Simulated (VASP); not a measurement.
Wanted: the native input for a VASP 6.6.1 run.

```yaml
Task: single point
Functional: LDA
Potentials_or_basis: VASP PAW LDA potentials, release 64 (Sn_d, Te)
Cutoff: 500 eV
k_mesh: 3 × 3 × 3
Occupations: gaussian, width 0.01 eV
Spin: no spin polarisation
Dipole_correction: no
Further_INCAR_settings: ALGO = Normal; EDIFF = 1e-06; NBANDS = 17
```

The structure of SnTe lies in POSCAR:

```
SnTe
1.0
   -0.0585800000      3.6242200000      3.5776500000
    3.5528700000     -0.0677500000      3.5868200000
    3.6420900000      3.7226100000     -0.1569700000
Sn Te
1 1
Direct
    0.9990900000      0.9954000000      0.0050000000
    0.7486979579      0.7519457252      0.7577664569
```

These files were run (other wordings do the same):

INCAR

```
SYSTEM = SnTe
PREC = Accurate
ENCUT = 500
EDIFF = 1E-6
ISMEAR = 0
SIGMA = 0.01
LREAL = .False.
LASPH = .True.
NELM = 120
ALGO = Normal
ISIF = 2
LWAVE = .False.
LCHARG = .False.
GGA = CA
NBANDS = 17
GGA_COMPAT = .False.
```

KPOINTS

```
regular mesh
0
Gamma
  3 3 3
  0 0 0
```

Potentials or basis: VASP PAW LDA potentials, release 64 (Sn_d, Te).

The run is started by

```bash
$ cat potpaw_LDA.64/Sn_d/POTCAR potpaw_LDA.64/Te/POTCAR > POTCAR
$ mpirun -np 1 vasp_std > vasp.out
```

It gave:

| Property | Result |
| --- | --- |
| Pressure | -3.5 GPa |
| Largest force | 0.145 eV/Å |
| Band gap on the k mesh | 0.72 eV (least direct gap 0.96 eV) |

Caveat: the k points lie up to 0.50 Å⁻¹ apart; semilocal functionals underestimate gaps, and a narrow one can read as zero; spin-orbit coupling is left out, which moves the levels of the heavy elements.

Wall time 22 s on 1 thread of Intel Xeon 8481C, on a shared host, peak memory 0.2 GiB.
